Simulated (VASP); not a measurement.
# Au3C in VASP: a series of runs, part 2 of 2

VASP 6.6.1. The steps go on from the part before.

### Step 4. Single point, PBEsol

INCAR reads:

```
SYSTEM = Au3C
ALGO = Normal ; DIPOL = 0.5 0.5 0.342
EDIFF = 1E-6 ; ENCUT = 520
GGA = PS ; IDIPOL = 3
ISIF = 2 ; ISMEAR = 0
LASPH = .TRUE. ; LCHARG = .FALSE.
LDIPOL = .TRUE. ; LREAL = .FALSE.
LWAVE = .FALSE. ; NBANDS = 26
NELM = 80 ; PREC = Accurate
SIGMA = 0.1
```

KPOINTS reads:

```
k-points
0
G
  9 9 1
  0 0 0
```

POSCAR reads:

```
Au3C
1.0
    2.8877312819      0.0000000000      0.0000000000
    0.0000000000      2.8877312819      0.0000000000
    0.0000000000      0.0000000000     19.5329374166
Au C
3 1
Direct
    0.5000000000      0.5000000000      0.2047823077
    0.0000000000      0.0000000000      0.3080165616
    0.3426112936      0.5000000000      0.4432629567
    0.8333333333      1.0000000000      0.4135185207
```

Potentials or basis: VASP PAW PBE potentials, release 64 (Au, C).

Started as:

```bash
$ cat potpaw_PBE.64/Au/POTCAR potpaw_PBE.64/C/POTCAR > POTCAR
$ mpirun -np 1 vasp_std > vasp.out
```

OUTCAR:

```text
SYSTEM = Au3C
   EDIFF = 1E-6
   ENCUT = 520
   GGA = PS
   ISIF = 2
   ISMEAR = 0
   LASPH = .TRUE.
   LREAL = .FALSE.
   NELM = 80
   PREC = Accurate

 ion  position               nearest neighbor table
   1  0.500  0.500  0.205-   2 2.87   2 2.87   2 2.87   2 2.87
   2  0.000  0.000  0.308-   4 2.12   1 2.87   1 2.87   1 2.87   1 2.87   3 3.17   3 3.17   3 3.56
                             3 3.56
   3  0.343  0.500  0.443-   4 2.10   4 2.10   4 2.14   4 2.14   2 3.17   2 3.17   2 3.56   2 3.56

   4  0.833  0.000  0.414-   3 2.10   3 2.10   2 2.12   3 2.14   3 2.14

  LATTYP: Found a simple tetragonal cell.
 ALAT       =     2.8877312819
 C/A-ratio  =     6.7641118615

  Lattice vectors:

 A1 = (   2.8877312819,   0.0000000000,   0.0000000000)
 A2 = (   0.0000000000,   2.8877312819,   0.0000000000)
 A3 = (   0.0000000000,   0.0000000000,  19.5329374166)

Analysis of symmetry for initial positions (statically):
=====================================================================
 Subroutine PRICEL returns:
 Original cell was already a primitive cell.

 Routine SETGRP: Setting up the symmetry group for a
 simple tetragonal supercell.

 Subroutine GETGRP returns: Found  2 space group operations
 (whereof  2 operations were pure point group operations)
 out of a pool of 16 trial point group operations.

The static configuration has the point symmetry C_1h.

Analysis of symmetry for dynamics (positions and initial velocities):
=====================================================================
 Subroutine PRICEL returns:
 Original cell was already a primitive cell.

 Routine SETGRP: Setting up the symmetry group for a
 simple tetragonal supercell.

 Subroutine GETGRP returns: Found  2 space group operations
 (whereof  2 operations were pure point group operations)
 out of a pool of 16 trial point group operations.

The dynamic configuration has the point symmetry C_1h.

 Subroutine INISYM returns: Found  2 space group operations
 (whereof  2 operations are pure point group operations),
 and found     1 'primitive' translations

----------------------------------------------------------------------------------------

                                     Primitive cell

  volume of cell :     162.8850

  direct lattice vectors                    reciprocal lattice vectors
     2.887731282  0.000000000  0.000000000     0.346292609  0.000000000  0.000000000
     0.000000000  2.887731282  0.000000000     0.000000000  0.346292609  0.000000000
     0.000000000  0.000000000 19.532937417     0.000000000  0.000000000  0.051195577

  length of vectors
     2.887731282  2.887731282 19.532937417     0.346292609  0.346292609  0.051195577

  position of ions in fractional coordinates (direct lattice)
     0.500000000  0.500000000  0.204782308
     0.000000000  0.000000000  0.308016562
     0.342611294  0.500000000  0.443262957
     0.833333333  0.000000000  0.413518521

  ion indices of the primitive-cell ions
   primitive index   ion index
                 1           1
                 2           2
                 3           3
                 4           4

[... 30 lines left out ...]
  0.000000  0.111111  0.000000      2.000000
  0.222222  0.000000  0.000000      2.000000
  0.000000  0.222222  0.000000      2.000000
  0.333333  0.000000  0.000000      2.000000
[... 16 lines left out ...]
  0.444444  0.333333  0.000000      4.000000
 -0.333333  0.444444  0.000000      4.000000
   k-points           NKPTS =     25   k-points in BZ     NKDIM =     25   number of bands    NBANDS=     26
   number of dos      NEDOS =    301   number of ions     NIONS =      4
   total plane-waves  NPLWV =  86400
   dimension x,y,z NGX =    24 NGY =   24 NGZ =  150
   dimension x,y,z NGXF=    48 NGYF=   48 NGZF=  300
   ions per type =               3   1
   NGX,Y,Z   is equivalent  to a cutoff of  13.82, 13.82, 12.77 a.u.
   NGXF,Y,Z  is equivalent  to a cutoff of  27.63, 27.63, 25.53 a.u.
 SYSTEM =  Au3C
   PREC   = accura    normal or accurate (medium, high low for compatibility)
   ISTART =      0    job   : 0-new  1-cont  2-samecut
   ICHARG =      2    charge: 1-file 2-atom 10-const
   ISPIN  =      1    spin polarized calculation?
   LNONCOLLINEAR =      F non collinear calculations
   LSORBIT =      F    spin-orbit coupling
   LASPH  =      T    aspherical Exc in radial PAW
   ENCUT  =  520.0 eV  38.22 Ry    6.18 a.u.   5.37  5.37 36.32*2*pi/ulx,y,z
   NELM   =     80;   NELMIN=  2; NELMDL= -5     # of ELM steps
   EDIFF  = 0.1E-05   stopping-criterion for ELM
   LREAL  =      F    real-space projection
   EDIFFG = 0.1E-04   stopping-criterion for IOM
   NSW    =      0    number of steps for IOM
   IBRION =     -1    ionic relax: 0-MD 1-quasi-New 2-CG
   NFREE  =      0    steps in history (QN), initial steepest desc. (CG)
   ISIF   =      2    stress and relaxation
   ISYM   =      2    0-nonsym 1-usesym 2-fastsym
   POTIM  = 0.5000    time-step for ionic-motion
   TEBEG  =    0.0;   TEEND  =   0.0 temperature during run
   PSTRESS=    0.0 pullay stress
   NELECT =      37.0000    total number of electrons
   NUPDOWN=      -1.0000    fix difference up-down
   EMIN   =  10.00;   EMAX   =-10.00  energy-range for DOS
   EFERMI =   0.00;   METHOD = LEGACY
   ISMEAR =     0;   SIGMA  =   0.10  broadening in eV -4-tet -1-fermi 0-gaus
   EFERMI_NEDOS =   21; number of points for ismear=-14 and -15
   IALGO  =     38    algorithm
   IMIX   =      4    mixing-type and parameters
     AMIX     =   0.40;   BMIX     =  1.00
     AMIX_MAG =   1.60;   BMIX_MAG =  1.00
  volume/ion in A,a.u.               =      40.72       274.80
  Fermi-wavevector in a.u.,A,eV,Ry     =   0.998884  1.887617 13.575473  0.997769
  Thomas-Fermi vector in A             =   2.131137
   LORBIT       =      0    0 simple, 1 ext, 2 COOP (PROOUT), +10 PAW based schemes
   GGA     = PS    functional components
   LHFCALC =     F    Hartree Fock is set to
   AEXX    =    0.0000 exact exchange contribution
   IVDW    =     0    specifies the selected vdW correction
   LEPSILON=     F    determine dielectric tensor
   LRPA    =     F    only Hartree local field effects (RPA)
 non-spin polarized calculation
 Gauss-broadening in eV      SIGMA  =   0.10
  energy-cutoff  :      520.00
  volume of cell :      162.89
 maximum number of plane-waves:      4431
 NGX is ok and might be reduce to    24

 dipolmoment           0.000000      0.000000      0.119949 electrons x Angstroem

 number of electron      37.0000002 magnetization

 dipolmoment           0.000000      0.000000     -0.028624 electrons x Angstroem

 Free energy of the ion-electron system (eV)
  ---------------------------------------------------
  ext. energy  EPLUGINS =         0.00000000
  ---------------------------------------------------
  free energy    TOTEN  =       -16.78415899 eV

  energy without entropy =      -16.77524254  energy(sigma->0) =      -16.77970077

 E-fermi :  -0.0092     XC(G=0):  -5.3862

 val. band max:       -0.0376577688   @ k =   0.1111   0.0000   0.0000
 cond. band min:       0.0169741229   @ k =   0.4444   0.0000   0.0000
 fundamental gap:      0.0546318917
 Fermi energy:        -0.0092460485

 k-point     1 :       0.0000    0.0000    0.0000
  band No.  band energies     occupation
      1     -14.2690      2.00000
      2      -8.3792      2.00000
      3      -7.2520      2.00000
      4      -6.4528      2.00000
      5      -6.2484      2.00000
      6      -5.8298      2.00000
[... 685 lines left out ...]
     25       7.8410      0.00000
     26       8.8949      0.00000

 [... further k-points ...]

------------------------ aborting loop because EDIFF is reached ----------------------------------------

 vacuum level on the upper side and lower side of the slab       (xc-potential included)        -0.528         0.093

  FORCE on cell =-STRESS in cart. coord.  units (eV):
  Direction    XX          YY          ZZ          XY          YZ          ZX
  --------------------------------------------------------------------------------------
  -------------------------------------------------------------------------------------
  Total        2.2223471      2.5740415      0.1263464      0.0000000      0.0000000      0.8940786
  in kB       21.8595573     25.3189103      1.2427746      0.0000000      0.0000000      8.7943793
  external PRESSURE =      16.1404141 kB  Pullay stress =       0.0000000 kB

 VOLUME and BASIS-vectors are now :
 -----------------------------------------------------------------------------
  energy-cutoff  :      520.00
  volume of cell :      162.89
      direct lattice vectors                 reciprocal lattice vectors
     2.887731282  0.000000000  0.000000000     0.346292609  0.000000000  0.000000000
     0.000000000  2.887731282  0.000000000     0.000000000  0.346292609  0.000000000
     0.000000000  0.000000000 19.532937417     0.000000000  0.000000000  0.051195577

 POSITION                                       TOTAL-FORCE (eV/Angst)
 -----------------------------------------------------------------------------------
      1.44387      1.44387      4.00000        -0.127181      0.000000     -0.067489
      0.00000      0.00000      6.01647        -0.186787      0.000000      0.061979
      0.98937      1.44387      8.65823        -0.015458      0.000000      0.033634
      2.40644      0.00000      8.07723         0.329426      0.000000     -0.028124
 -----------------------------------------------------------------------------------
    total drift:                               -0.000042      0.000000      0.000028

  FREE ENERGIE OF THE ION-ELECTRON SYSTEM (eV)
  ---------------------------------------------------
  free  energy   TOTEN  =       -16.7841589875 eV

  energy  without entropy=      -16.7752425432  energy(sigma->0) =      -16.77970077

 vacuum level on the upper side and lower side of the slab         4.474         5.110
```

stdout:

```text
POSCAR found type information on POSCAR AuC
 POSCAR found :  2 types and       4 ions
 scaLAPACK will be used
 -----------------------------------------------------------------------------
|                                                                             |
|                                                                             |
|     You enforced a specific xc type in the INCAR file but a different       |
|     I HOPE YOU KNOW WHAT YOU ARE DOING!                                     |
|                                                                             |
 -----------------------------------------------------------------------------

 LDA part: xc-table for (Slater+PW92), standard interpolation
 POSCAR, INCAR and KPOINTS ok, starting setup
 FFT: planning ... GRIDC
 FFT: planning ... GRID_SOFT
 FFT: planning ... GRID
 WAVECAR not read
 entering main loop
```

Run time: 2.8 min. Hardware: 1 thread of AMD EPYC 7R13 (Zen 3), shared host; peak memory 0.29 GiB.

Results:

- Free energy: -16.7842 eV
- Largest force: 0.331 eV/Å
- Band gap on the k mesh: zero (an odd number of electrons rules out a gap without spin polarisation)

Forces on the atoms (eV/Å):
```
Au  -0.127  0.000 -0.067
Au  -0.187  0.000  0.062
Au  -0.015  0.000  0.034
C    0.329  0.000 -0.028
```

Levels at points of the mesh, in eV from the Fermi level:
```tsv
k point	band 16	band 17	band 18	band 19	band 20	band 21	band 22	band 23
(0.00, 0.00, 0.00)	-1.93	-1.91	-1.66	-0.13	0.65	0.65	3.17	4.78
```

Caveat: the PAW data sets were made with another functional, which shifts forces and pressure a little; spin-orbit coupling is left out, which moves the levels of the heavy elements.

### Step 5. Summary

| cell | gap on the mesh (eV) | largest force (eV/Å) |
| --- | --- | --- |
| as given, atomic positions A | none | 0.30 |
| as given, atomic positions B | none | 0.11 |
| as given, atomic positions C | none | 0.33 |

Alike in all rows: task single point; level PBEsol; potentials or basis VASP PAW PBE potentials, release 64 (Au, C); no spin polarisation; k mesh 9 × 9 × 1; cutoff (eV) 520; smearing gaussian 0.1 eV.

Caveats: the PAW data sets were made with another functional, which shifts forces and pressure a little; spin-orbit coupling is left out, which moves the levels of the heavy elements.

Total energies depend on the potentials used, so only differences within one code and one set of settings carry meaning.

The gap in the log of VASP goes by the Fermi energy; the results here count the filled bands.